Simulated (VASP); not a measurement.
Crystal: Sn.

```
Sn
1.0
    -2.89942    2.90080    1.55817
     2.90080   -2.89942    1.55817
     2.89858    2.89858   -1.55564
Sn
2
Cartesian
  2.9007 -2.8993 1.5582
  0.0000 2.8999 0.7803
```

Base run:

| Property | Result |
| --- | --- |
| Program | VASP 6.6.1 |
| Functional | LDA |
| Potentials or basis | VASP PAW LDA potentials, release 64 (Sn_d) |
| Cutoff | 520 eV |
| k mesh | 11 × 11 × 8 |
| Occupations | fermi-dirac, width 0.3 eV |
| Spin | no spin polarisation |

Its results: band gap on the k mesh zero (bands 14 and 15 overlap by 3.81 eV); pressure 0.5 GPa.

**Question.** The run is repeated on the same cell with these changes: occupations from fermi-dirac, width 0.3 eV to fermi-dirac, width 0.6 eV. What comes out?

**Answer.** Band gap on the k mesh zero (bands 14 and 15 overlap by 3.81 eV); pressure 2.1 GPa.

Caveats: so wide a smearing shifts energies and pressures; spin-orbit coupling is left out, which moves the levels of the heavy elements.

Timing: of two timed runs behind this (LDA single point; inputs of 2 atoms), the shorter needed 2 min of wall time and the longer 2.1 min, on one MPI rank of Intel Xeon 6975P-C (Granite Rapids). Launch command: `mpirun -np 1 vasp_std > vasp.out`. The hosts were shared with other jobs, which can slow a run.
